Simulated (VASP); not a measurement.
Li, 3 atoms in the cell. It takes space group P6/mmm (No. 191, hexagonal). The conventional cell has a = 4.451 Å, b = 4.451 Å, c = 2.593 Å, α = 90.00°, β = 90.00°, γ = 120.00°. Within 3.4 Å of Li (site symmetry 6/mmm) lie 14 Li at 2.59 to 2.88 Å. Within 3.4 Å of Li (site symmetry -6m2) lie 11 Li at 2.57 to 2.88 Å. This isn't the form of Li at room conditions, which is bcc.

* Program: VASP 6.6.1
* Task: single point
* Functional: LDA
* Potentials or basis: VASP PAW LDA potentials, release 64 (Li_sv)
* Cutoff: 520 eV
* k mesh: 8 × 8 × 12
* Occupations: fermi-dirac, width 0.08 eV
* Spin: no spin polarisation
* Dipole correction: no
* Further INCAR settings: ALGO = Normal; EDIFF = 1e-07; NBANDS = 12

Potentials or basis: VASP PAW LDA potentials, release 64 (Li_sv).

Command:

```console
$ cat potpaw_LDA.64/Li_sv/POTCAR > POTCAR
$ mpirun -np 1 vasp_std > vasp.out
```

Hardware: 1 thread of Intel Xeon 8481C, with other jobs on the host.

How long does it take, and how much memory?

Run time: 11 s on 1 thread of Intel Xeon 8481C, on a shared host, peak memory 0.15 GiB. Counts: scf iterations 10, k points 70.
